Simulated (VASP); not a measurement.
# TiO2: single point with LDA

The system is TiO2.

```
Ti O
1.0
     4.52009    0.00000    0.00000
     0.00000    4.52009    0.00000
     0.00000    0.00000    3.27029
Ti O
2 4
Direct
  0.00000 0.00000 0.00000
  0.50000 0.50000 0.50000
  0.30395 0.30395 0.00000
  0.19605 0.80395 0.50000
  0.69605 0.69605 0.00000
  0.80395 0.19605 0.50000
```

| Item | Value |
| --- | --- |
| Program | VASP 6.6.1 |
| Task | single point |
| Functional | LDA |
| Potentials or basis | VASP PAW LDA potentials, release 64 (Ti_sv, O) |
| Cutoff | 520 eV |
| k mesh | 8 × 8 × 10 |
| Occupations | gaussian, width 0.05 eV |
| Spin | no spin polarisation |

| Item | Value |
| --- | --- |
| Pressure | -22.5 GPa |
| Largest force | 0.097 eV/Å |
| Band gap on the k mesh | 1.61 eV |

Forces in eV/Å, atoms in the order of the input:
```
Ti   0.000  0.000  0.000
Ti   0.000  0.000  0.000
O    0.069  0.069  0.000
O   -0.069  0.069  0.000
O   -0.069 -0.069  0.000
O    0.069 -0.069  0.000
```

Stress tensor (GPa, compression positive):
```
-13.54   0.00   0.00
  0.00 -13.54   0.00
  0.00   0.00 -40.51
```

Levels at points of the mesh, in eV from the valence-band top:
```tsv
k point	band 20	band 21	band 22	band 23	band 24	band 25	band 26	band 27	band 28	band 29
(0.00, 0.00, 0.00)	-2.09	-0.85	-0.25	-0.25	0.00	1.61	1.97	1.98	1.98	2.03
(0.50, 0.00, 0.00)	-2.82	-2.08	-2.08	-0.61	-0.61	2.21	2.21	2.63	2.63	3.01
(0.50, 0.50, 0.00)	-1.75	-1.65	-1.65	-0.81	-0.81	1.73	1.73	2.02	2.02	3.24
(0.00, 0.00, 0.50)	-2.50	-2.03	-2.03	-1.15	-1.15	2.08	2.08	2.88	2.88	3.34
(0.50, 0.00, 0.50)	-2.31	-1.81	-1.81	-0.85	-0.85	1.72	1.72	2.19	2.19	3.53
(0.50, 0.50, 0.50)	-1.97	-1.20	-1.20	-0.47	-0.47	2.16	2.16	2.44	2.44	2.90
```

Run time: 110 s on 1 thread of Intel(R) Xeon(R) 6975P-C (Granite Rapids) (shared host), peak memory 0.26 GiB.

Caveat: the stress differs along the axes, from -41 to -14 GPa. A k mesh can miss the band edges.
